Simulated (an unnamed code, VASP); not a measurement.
One calculation of BP, two programs

Contents of INCAR:

```
SYSTEM = BP
  ALGO = Normal
  EDIFF = 1E-8
  ENCUT = 420
  GGA = CA
  GGA_COMPAT = .FALSE.
  ISIF = 2
  ISMEAR = -1
  LASPH = .TRUE.
  LCHARG = .FALSE.
  LEFG = .TRUE.
  LREAL = .FALSE.
  LWAVE = .FALSE.
  NBANDS = 11
  NELM = 120
  PREC = Accurate
  SIGMA = 0.02
```

KPOINTS

```
k-points
0
G
  16 16 16
  0 0 0
```

File POSCAR:

```
BP
1.0
    0.0000000000      2.2690000000      2.2690000000
    2.2690000000      0.0000000000      2.2690000000
    2.2690000000      2.2690000000      0.0000000000
B P
1 1
Direct
    0.0000000000      0.0000000000      0.0000000000
    0.2500000000      0.2500000000      0.2500000000
```

Input for the unnamed code:

```yaml
crystal:
  lattice:
    - [0.0, 2.269, 2.269]
    - [2.269, 0.0, 2.269]
    - [2.269, 2.269, 0.0]
  atoms:
    - { symbol: B, position: [0.0, 0.0, 0.0] }
    - { symbol: P, position: [0.25, 0.25, 0.25] }
kpoints:
  mp_grid: { grid: [16, 16, 16] }
scf:
  occupations: { method: fermi_dirac, width: 0.02 }
hamiltonian:
  xc: lda
  pseudopotentials: { kind: paw, frozen_core: stored }
output:
  forces: true
  stress: true
  populations: true
  efg: { quadrupole_moments_barn: { B: 0.04059 } }
```

Alike in both runs: task electric field gradients; functional LDA; k mesh 16 × 16 × 16; occupations fermi-dirac, width 0.02 eV; no spin polarisation.

|  | VASP | unnamed code |
| --- | --- | --- |
| version | VASP 6.6.1 | unnamed code |
| potentials or method | VASP PAW LDA potentials, release 64 (B, P) | plane-wave PAW, scalar-relativistic |
| plane-wave cutoff (eV) | 420 | 420 |
| valence electrons in the cell | 8 | 8 |

The unnamed code gave:

- gap on the k mesh at the Fermi level (eV): 1.19

Q: Estimate VASP's values.

A: gap on the k mesh at the Fermi level (eV): 1.20.

The unnamed code warns that its potentials were made for another functional, while VASP's fit it. LDA's correlation is that of Perdew and Zunger in VASP and of Perdew and Wang (1992) in the unnamed code.

Run times:

|  | unnamed code | VASP |
| --- | --- | --- |
| wall time | 12 s | not given |
| run on | 1 thread | 1 core |
| processor | Intel Xeon at 2.5 GHz (Skylake/Cascade Lake) | Intel Xeon 6975P-C (Granite Rapids) |
| launch command | `dft run input.yaml --threads 1 --pin off --max-ram 3072MiB --backend cpu --events-out ev --progress --plain --runs-dir out` | `mpirun -np 1 vasp_std > vasp.out` |

Each run was timed once on a host shared with other jobs, which can slow it. A run may also have computed things that aren't shown. The unnamed code was a development build. These times show the scale of the cost.
